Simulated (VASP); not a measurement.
Wanted: the native input for a VASP 6.6.1 run.

```yaml
Task: single point
Functional: PBE
Potentials_or_basis: VASP PAW PBE potentials, release 64 (Eu, O)
Cutoff: 600 eV
k_mesh: 6 × 6 × 6
Occupations: gaussian, width 0.05 eV
Spin: no spin polarisation
Hubbard_terms: Eu f U = 7.0 eV
Dipole_correction: no
Further_INCAR_settings: ALGO = Normal; EDIFF = 1e-06; NBANDS = 18
```

The structure of EuO lies in POSCAR:

```
EuO
1.0
    0.0000000000      2.5719519700      2.5719519700
    2.5719519700      0.0000000000      2.5719519700
    2.5719519700      2.5719519700      0.0000000000
Eu O
1 1
Direct
    0.5000000000      0.5000000000      0.5000000000
    0.0000000000      0.0000000000      0.0000000000
```

These files were run (other wordings do the same):

INCAR

```
PREC = Accurate ; ENCUT = 600
EDIFF = 1E-6 ; ISMEAR = 0
SIGMA = 0.05 ; LREAL = F
LASPH = T ; NELM = 200
ALGO = Normal ; ISIF = 2
LWAVE = F ; LCHARG = T
LMAXMIX = 6 ; LDAU = T
LDAUTYPE = 2 ; LDAUL = 3 -1
LDAUU = 7 0 ; LDAUJ = 0 0
LDAUPRINT = 1 ; GGA = PE
LELF = T ; LVHAR = T
NBANDS = 18 ; GGA_COMPAT = F
```

KPOINTS

```
regular mesh
0
Gamma
  6 6 6
```

Potentials or basis: VASP PAW PBE potentials, release 64 (Eu, O).

Launch:

```console
$ cat potpaw_PBE.64/Eu/POTCAR potpaw_PBE.64/O/POTCAR > POTCAR
$ mpirun -np 1 vasp_std > vasp.out
```

It gave:

* Pressure: -13.9 GPa
* Band gap on the k mesh: zero (an odd number of electrons rules out a gap without spin polarisation)

Caveat: the cell stands under tension; spin-orbit coupling is left out, which moves the levels of the heavy elements; an odd number of electrons without spin polarisation forces a metal; a magnetic or distorted state may lie lower; the run has no spin polarisation; U without spin polarisation on a metal has little footing.

It took 2.7 min on 1 thread of Intel(R) Xeon(R) Platinum 8259CL CPU @ 2.50GHz (Skylake/Cascade Lake) (shared host), peak memory 0.18 GiB.
